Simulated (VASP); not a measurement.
# K (I4/mmm) in VASP: further runs

K is run at these levels: PBE; tasks: single point, relaxation of cell and atoms.

Everything below comes from runs of VASP 6.6.1. Logs are shortened: lines on timing, memory, paths and dates and some standing lists are left out, and cuts for length are marked.

**1. The cell of the first run**

Symmetry: I4/mmm, No. 139, tetragonal system. The conventional cell has a = 5.385 Å, b = 5.385 Å, c = 5.055 Å, α = 90.00°, β = 90.00°, γ = 90.00°.

**2. Single point, PBE**

Contents of INCAR:

```
SYSTEM = K
ALGO = Fast ; EDIFF = 1E-6
ENCUT = 520 ; GGA = PE
ISIF = 2 ; ISMEAR = 0
LASPH = .True. ; LCHARG = .False.
LREAL = .False. ; LWAVE = .False.
NBANDS = 10 ; NELM = 100
PREC = Accurate ; SIGMA = 0.1
```

Contents of KPOINTS:

```
k-points
0
Gamma
  12 12 12
  0 0 0
```

Contents of POSCAR:

```
K
1.0
   -2.6927111085      2.6927111085      2.5274783804
    2.6927111085     -2.6927111085      2.5274783804
    2.6927111085      2.6927111085     -2.5274783804
K
1
Direct
    0.0000000000      0.0000000000      0.0000000000
```

Potentials or basis: VASP PAW PBE potentials, release 64 (K_sv).

On the command line:

```console
$ cat potpaw_PBE.64/K_sv/POTCAR > POTCAR
$ mpirun -np 1 vasp_std > vasp.out
```

OUTCAR:

```text
SYSTEM = K
   EDIFF = 1E-6
   ENCUT = 520
   GGA = PE
   ISIF = 2
   ISMEAR = 0
   LASPH = .True.
   LREAL = .False.
   NELM = 100
   PREC = Accurate

 ion  position               nearest neighbor table
   1  0.000  0.000  0.000-

  LATTYP: Found a body centered tetragonal cell.
 ALAT       =     5.3854222170
 C/A-ratio  =     0.9386370385

  Lattice vectors:

 A1 = (  -2.6927111085,   2.6927111085,   2.5274783804)
 A2 = (   2.6927111085,  -2.6927111085,   2.5274783804)
 A3 = (   2.6927111085,   2.6927111085,  -2.5274783804)

Analysis of symmetry for initial positions (statically):
=====================================================================
 Subroutine PRICEL returns:
 Original cell was already a primitive cell.

 Routine SETGRP: Setting up the symmetry group for a
 body centered tetragonal supercell.

 Subroutine GETGRP returns: Found 16 space group operations
 (whereof 16 operations were pure point group operations)
 out of a pool of 16 trial point group operations.

The static configuration has the point symmetry D_4h.

Analysis of symmetry for dynamics (positions and initial velocities):
=====================================================================
 Subroutine PRICEL returns:
 Original cell was already a primitive cell.

 Routine SETGRP: Setting up the symmetry group for a
 body centered tetragonal supercell.

 Subroutine GETGRP returns: Found 16 space group operations
 (whereof 16 operations were pure point group operations)
 out of a pool of 16 trial point group operations.

The dynamic configuration has the point symmetry D_4h.

 Subroutine INISYM returns: Found 16 space group operations
 (whereof 16 operations are pure point group operations),
 and found     1 'primitive' translations

----------------------------------------------------------------------------------------

                                     Primitive cell

  volume of cell :      73.3039

  direct lattice vectors                    reciprocal lattice vectors
    -2.692711109  2.692711109  2.527478380     0.000000000  0.185686462  0.197825629
     2.692711109 -2.692711109  2.527478380     0.185686462  0.000000000  0.197825629
     2.692711109  2.692711109 -2.527478380     0.185686462  0.185686462  0.000000000

  length of vectors
     4.570506886  4.570506886  4.570506886     0.271319815  0.271319815  0.262600313

  position of ions in fractional coordinates (direct lattice)
     0.000000000  0.000000000  0.000000000

  ion indices of the primitive-cell ions
   primitive index   ion index
                 1           1

----------------------------------------------------------------------------------------

 KPOINTS: k-points

Automatic generation of k-mesh.
 Grid dimensions read from file:
 generate k-points for:   12   12   12

 Generating k-lattice:

  Cartesian coordinates                     Fractional coordinates (reciprocal lattice)
     0.000000000  0.015473872  0.016485469     0.083333333  0.000000000  0.000000000
     0.015473872  0.000000000  0.016485469     0.000000000  0.083333333  0.000000000
     0.015473872  0.015473872  0.000000000     0.000000000  0.000000000  0.083333333

  Length of vectors
     0.022609985  0.022609985  0.021883359

  Shift w.r.t. Gamma in fractional coordinates (k-lattice)
     0.000000000  0.000000000  0.000000000

 Subroutine IBZKPT returns following result:
 ===========================================

 Found    163 irreducible k-points:

 Following reciprocal coordinates:
            Coordinates               Weight
  0.000000  0.000000  0.000000      1.000000
  0.083333 -0.000000  0.000000      8.000000
  0.166667  0.000000  0.000000      8.000000
  0.250000 -0.000000  0.000000      8.000000
  0.333333  0.000000 -0.000000      8.000000
  0.416667 -0.000000  0.000000      8.000000
[... 16 lines left out ...]
  0.500000  0.166667  0.000000     16.000000
 -0.416667  0.166667 -0.000000     16.000000
 [... further k-points ...]
   k-points           NKPTS =    163   k-points in BZ     NKDIM =    163   number of bands    NBANDS=     10
   number of dos      NEDOS =    301   number of ions     NIONS =      1
   total plane-waves  NPLWV =  46656
   dimension x,y,z NGX =    36 NGY =   36 NGZ =   36
   dimension x,y,z NGXF=    72 NGYF=   72 NGZF=   72
   ions per type =               1
   NGX,Y,Z   is equivalent  to a cutoff of  13.09, 13.09, 13.09 a.u.
   NGXF,Y,Z  is equivalent  to a cutoff of  26.19, 26.19, 26.19 a.u.
 SYSTEM =  K
   PREC   = accura    normal or accurate (medium, high low for compatibility)
   ISTART =      0    job   : 0-new  1-cont  2-samecut
   ICHARG =      2    charge: 1-file 2-atom 10-const
   ISPIN  =      1    spin polarized calculation?
   LNONCOLLINEAR =      F non collinear calculations
   LSORBIT =      F    spin-orbit coupling
   LASPH  =      T    aspherical Exc in radial PAW
   ENCUT  =  520.0 eV  38.22 Ry    6.18 a.u.   8.50  8.50  8.50*2*pi/ulx,y,z
   NELM   =    100;   NELMIN=  2; NELMDL= -5     # of ELM steps
   EDIFF  = 0.1E-05   stopping-criterion for ELM
   LREAL  =      F    real-space projection
   EDIFFG = 0.1E-04   stopping-criterion for IOM
   NSW    =      0    number of steps for IOM
   IBRION =     -1    ionic relax: 0-MD 1-quasi-New 2-CG
   NFREE  =      0    steps in history (QN), initial steepest desc. (CG)
   ISIF   =      2    stress and relaxation
   ISYM   =      2    0-nonsym 1-usesym 2-fastsym
   POTIM  = 0.5000    time-step for ionic-motion
   TEBEG  =    0.0;   TEEND  =   0.0 temperature during run
   PSTRESS=    0.0 pullay stress
   NELECT =       9.0000    total number of electrons
   NUPDOWN=      -1.0000    fix difference up-down
   EMIN   =  10.00;   EMAX   =-10.00  energy-range for DOS
   EFERMI =   0.00;   METHOD = LEGACY
   ISMEAR =     0;   SIGMA  =   0.10  broadening in eV -4-tet -1-fermi 0-gaus
   EFERMI_NEDOS =   21; number of points for ismear=-14 and -15
   IALGO  =     68    algorithm
   IMIX   =      4    mixing-type and parameters
     AMIX     =   0.40;   BMIX     =  1.00
     AMIX_MAG =   1.60;   BMIX_MAG =  1.00
  volume/ion in A,a.u.               =      73.30       494.68
  Fermi-wavevector in a.u.,A,eV,Ry     =   0.813667  1.537608  9.007790  0.662054
  Thomas-Fermi vector in A             =   1.923434
   LORBIT       =      0    0 simple, 1 ext, 2 COOP (PROOUT), +10 PAW based schemes
   GGA     = PE    functional components
   LHFCALC =     F    Hartree Fock is set to
   AEXX    =    0.0000 exact exchange contribution
   IVDW    =     0    specifies the selected vdW correction
   LEPSILON=     F    determine dielectric tensor
   LRPA    =     F    only Hartree local field effects (RPA)
 non-spin polarized calculation
 RMM-DIIS sequential band-by-band and
 Gauss-broadening in eV      SIGMA  =   0.10
  energy-cutoff  :      520.00
  volume of cell :       73.30
 maximum number of plane-waves:      2001
 NGX is ok and might be reduce to    36
   NGX = 17   NGY = 17   NGZ = 17

 number of electron       8.9999999 magnetization

 Free energy of the ion-electron system (eV)
  ---------------------------------------------------
  ext. energy  EPLUGINS =         0.00000000
  ---------------------------------------------------
  free energy    TOTEN  =        -1.04827821 eV

  energy without entropy =       -1.04418957  energy(sigma->0) =       -1.04623389

 E-fermi :  -0.1194     XC(G=0):  -5.6594

 val. band max:       -0.1387992568   @ k =  -0.0833  -0.4167   0.0833
 cond. band min:      -0.1161606338   @ k =   0.3333   0.0833   0.0833
 fundamental gap:      0.0226386230
 Fermi energy:        -0.1193790478

 k-point     1 :       0.0000    0.0000    0.0000
  band No.  band energies     occupation
      1     -32.2442      2.00000
      2     -15.6937      2.00000
      3     -15.6932      2.00000
      4     -15.6932      2.00000
      5      -2.2737      2.00000
      6       3.9777      0.00000
      7       4.3051      0.00000
      8       4.3051      0.00000
      9       4.8784      0.00000
     10       5.3039      0.00000

 k-point     2 :       0.0833   -0.0000    0.0000
  band No.  band energies     occupation
      1     -32.2440      2.00000
      2     -15.6982      2.00000
      3     -15.6948      2.00000
      4     -15.6936      2.00000
      5      -2.1850      2.00000
      6       3.9356      0.00000
      7       4.1625      0.00000
      8       4.2894      0.00000
      9       4.8383      0.00000
     10       5.1710      0.00000

 k-point     3 :       0.1667    0.0000    0.0000
  band No.  band energies     occupation
      1     -32.2432      2.00000
      2     -15.7108      2.00000
      3     -15.6992      2.00000
      4     -15.6939      2.00000
      5      -1.9229      2.00000
      6       3.6340      0.00000
      7       3.7127      0.00000
      8       4.4244      0.00000
      9       4.8611      0.00000
     10       5.0476      0.00000

 k-point     4 :       0.2500   -0.0000    0.0000
  band No.  band energies     occupation
      1     -32.2421      2.00000
      2     -15.7279      2.00000
      3     -15.7051      2.00000
      4     -15.6943      2.00000
      5      -1.4996      2.00000
      6       2.8976      0.00000
      7       3.4156      0.00000
      8       4.7342      0.00000
      9       4.9760      0.00000
     10       5.0238      0.00000
[... 222 lines left out ...]
 k-point    22 :       0.4167    0.1667    0.0000
  band No.  band energies     occupation
      1     -32.2398      2.00000
      2     -15.7557      2.00000
      3     -15.7225      2.00000
      4     -15.7003      2.00000
      5       0.6186      0.00000
      6       0.7740      0.00000
      7       2.4744      0.00000
      8       4.4398      0.00000
      9       5.3728      0.00000
     10       5.6306      0.00000

 k-point    23 :       0.5000    0.1667    0.0000
  band No.  band energies     occupation
      1     -32.2400      2.00000
      2     -15.7525      2.00000
      3     -15.7203      2.00000
      4     -15.6995      2.00000
      5      -0.0879      0.65587
      6       1.4984      0.00000
      7       2.5297      0.00000
      8       4.5535      0.00000
      9       5.1952      0.00000
     10       5.6113      0.00000

 k-point    24 :      -0.4167    0.1667   -0.0000
  band No.  band energies     occupation
      1     -32.2407      2.00000
      2     -15.7445      2.00000
      3     -15.7140      2.00000
      4     -15.6984      2.00000
      5      -0.7471      2.00000
      6       2.1770      0.00000
      7       2.7446      0.00000
      8       4.7890      0.00000
      9       4.9109      0.00000
     10       5.5176      0.00000

 [... further k-points ...]
[... 5 lines left out ...]
  --------------------------------------------------------------------------------------
  -------------------------------------------------------------------------------------
  Total        0.0067632      0.0067632      0.0168929      0.0000000      0.0000000      0.0000000
  in kB        0.1478202      0.1478202      0.3692221      0.0000000      0.0000000      0.0000000
  external PRESSURE =       0.2216208 kB  Pullay stress =       0.0000000 kB

 VOLUME and BASIS-vectors are now :
 -----------------------------------------------------------------------------
  energy-cutoff  :      520.00
  volume of cell :       73.30
      direct lattice vectors                 reciprocal lattice vectors
    -2.692711109  2.692711109  2.527478380     0.000000000  0.185686462  0.197825629
     2.692711109 -2.692711109  2.527478380     0.185686462  0.000000000  0.197825629
     2.692711109  2.692711109 -2.527478380     0.185686462  0.185686462  0.000000000

 POSITION                                       TOTAL-FORCE (eV/Angst)
 -----------------------------------------------------------------------------------
      0.00000      0.00000      0.00000        -0.000000     -0.000000     -0.000000
 -----------------------------------------------------------------------------------
    total drift:                               -0.000000     -0.000000      0.000000

  FREE ENERGIE OF THE ION-ELECTRON SYSTEM (eV)
  ---------------------------------------------------
  free  energy   TOTEN  =        -1.0482782117 eV

  energy  without entropy=       -1.0441895664  energy(sigma->0) =       -1.04623389
```

It took 1.8 min on 1 thread of Oxide Virtual Turin-like, shared host; peak memory 0.25 GiB.

Results:

* Free energy: -1.0483 eV
* Pressure: 0.0 GPa
* Band gap on the k mesh: zero (an odd number of electrons rules out a gap without spin polarisation)

**3. Relaxation of cell and atoms, PBE**

Contents of INCAR:

```
SYSTEM = K
  PREC = Accurate
  ENCUT = 600
  EDIFF = 1E-6
  ISMEAR = 0
  SIGMA = 0.1
  LREAL = .FALSE.
  LASPH = .TRUE.
  NELM = 80
  ALGO = Fast
  ISIF = 3
  LWAVE = .FALSE.
  LCHARG = .FALSE.
  GGA = PE
  IBRION = 2
  NSW = 80
  EDIFFG = -0.01
```

Contents of KPOINTS:

```
Automatic mesh
0
G
  12 12 12
  0 0 0
```

POSCAR is that of step 2.

Potentials or basis: VASP PAW PBE potentials, release 64 (K_sv).

On the command line:

```console
$ cat potpaw_PBE.64/K_sv/POTCAR > POTCAR
$ mpirun -np 1 vasp_std > vasp.out
```

Wall time 4.6 min (1 thread of Oxide Virtual Turin-like, shared host); peak memory 0.29 GiB.

It converged, with:

| Property | Result |
| --- | --- |
| Free energy | -1.0484 eV |
| Relaxed volume | 73.72 Å³/atom |
| Relaxed cell | a = 4.579 Å, b = 4.579 Å, c = 4.579 Å, α = 107.84°, β = 107.84°, γ = 112.78° |
| Space group after relaxing (to 0.1 Å) | I4/mmm (No. 139) |
| Energy gained by relaxing | 0.0 meV/atom |
| Ionic steps | 4 |
| Pressure after relaxing | 0.0 GPa |
| Band gap on the k mesh | zero (an odd number of electrons rules out a gap without spin polarisation) |

Final structure:
```
CELL_PARAMETERS angstrom
-2.69651 2.69651 2.53463
2.69651 -2.69651 2.53463
2.69651 2.69651 -2.53463
ATOMIC_POSITIONS crystal
K 0.00000 0.00000 0.00000
```

Levels at points of the mesh, in eV from the Fermi level:
```tsv
k point	band 1	band 2	band 3	band 4	band 5	band 6	band 7	band 8
(0.00, 0.00, 0.00)	-32.13	-15.58	-15.58	-15.58	-2.15	4.10	4.42	4.42
(0.50, 0.00, 0.00)	-32.12	-15.64	-15.60	-15.58	0.50	0.75	3.06	4.91
(0.50, 0.50, 0.00)	-32.12	-15.64	-15.60	-15.57	0.36	0.59	3.42	4.72
(0.50, 0.50, 0.50)	-32.12	-15.63	-15.63	-15.62	1.58	1.77	3.25	3.25
```

The gap in the log of VASP goes by the Fermi energy; the results here count the filled bands.